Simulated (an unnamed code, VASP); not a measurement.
Al3InSb4 in VASP and in the unnamed code

The input INCAR:

```
PREC     = Accurate       # precision mode
ENCUT    = 500            # plane-wave cutoff, eV
EDIFF    = 1E-6           # SCF threshold, eV
ISMEAR   = 0              # smearing method
SIGMA    = 0.1            # smearing width, eV
LREAL    = F              # projectors in reciprocal space
LASPH    = T              # aspherical terms in the spheres
NELM     = 120            # most SCF steps
ALGO     = Normal         # electronic algorithm
ISIF     = 2              # what is computed and relaxed
LWAVE    = F              # write WAVECAR
LCHARG   = F              # write CHGCAR
GGA      = PE             # functional
NBANDS   = 31             # bands
GGA_COMPAT= F
```

Contents of KPOINTS:

```
Automatic mesh
0
Gamma
  4 4 2
```

POSCAR

```
Al3InSb4
1.0
    4.0845934600      0.0000000000      0.0000000000
    0.0000000000      4.0845934600      0.0000000000
    0.0000000000      0.0000000000     11.5529749400
Al In Sb
3 1 4
Direct
    0.5000000000      0.5000000000      0.2500000000
    0.0000000000      0.0000000000      0.5000000000
    0.5000000000      0.5000000000      0.7500000000
    0.0000000000      0.0000000000      0.0000000000
    0.5000000000      0.0000000000      0.6250000000
    0.0000000000      0.5000000000      0.8750000000
    0.5000000000      0.0000000000      0.1250000000
    0.0000000000      0.5000000000      0.3750000000
```

Input for the unnamed code:

```yaml
crystal:
  lattice:
    - [4.08459346, 0.0, 0.0]
    - [0.0, 4.08459346, 0.0]
    - [0.0, 0.0, 11.55297494]
  atoms:
    - { symbol: Al, position: [0.5, 0.5, 0.25] }
    - { symbol: Al, position: [0.0, 0.0, 0.5] }
    - { symbol: Al, position: [0.5, 0.5, 0.75] }
    - { symbol: In, position: [0.0, 0.0, 0.0] }
    - { symbol: Sb, position: [0.5, 0.0, 0.625] }
    - { symbol: Sb, position: [0.0, 0.5, 0.875] }
    - { symbol: Sb, position: [0.5, 0.0, 0.125] }
    - { symbol: Sb, position: [0.0, 0.5, 0.375] }
basis:
  ecutwfc: 420
kpoints:
  mp_grid: { grid: [4, 4, 2] }
hamiltonian:
  xc: pbe
scf:
  occupations: { method: gaussian, width: 0.1 }
  lower_state_search: "off"
output:
  forces: true
  stress: true
  eigenvalues: true
```

Alike in both runs: task single point; functional PBE; k mesh 4 × 4 × 2; occupations gaussian, width 0.1 eV; no spin polarisation.

```csv
,VASP,unnamed code
version,VASP 6.6.1,unnamed code
potentials or method,"VASP PAW PBE potentials, release 64 (Al, In_d, Sb), cutoff 500 eV","scalar-relativistic, plane waves, PAW"
valence electrons in the cell,42,82
```

|  | VASP | unnamed code | unnamed code less VASP |
| --- | --- | --- | --- |
| gap on the k mesh at the Fermi level (eV) | 0.71 | 0.73 | +0.023 |
| least direct gap on the mesh (eV) | 0.73 | 0.76 | +0.024 |
| pressure (GPa) | 24.3 | 23.9 | -0.37 |
| traceless stress, the component that is largest in VASP (GPa) | -0.78 | -0.77 | +0.007 |
| rms of the force components (eV/Å) | 0.658 | 0.672 | +0.0139 |

Atom by atom the forces differ by 0.014 eV/Å (rms over components). The functional is the same, so the differences come from potentials, cutoffs and numerics. VASP's potentials hold 42 valence electrons a cell and the unnamed code's 82, so a difference there can come from the potentials and not from the codes.

Spin-orbit coupling is off throughout.

How long it took:

|  | VASP | unnamed code |
| --- | --- | --- |
| wall time | not given | 8.4 s |
| run on | 1 core | 1 thread |
| processor | Intel Xeon 8259CL | Arm Neoverse V2 |
| launch command | `mpirun -np 1 vasp_std > vasp.out` | `dft run input.yaml --threads 1 --pin off --max-ram 2560MiB --backend cpu --events-out ev --progress --plain --runs-dir out` |

Each time is that of a single run on a host shared with other jobs, which can slow it. A run may also have computed things that aren't shown. The unnamed code was a development build. These times show the scale of the cost.
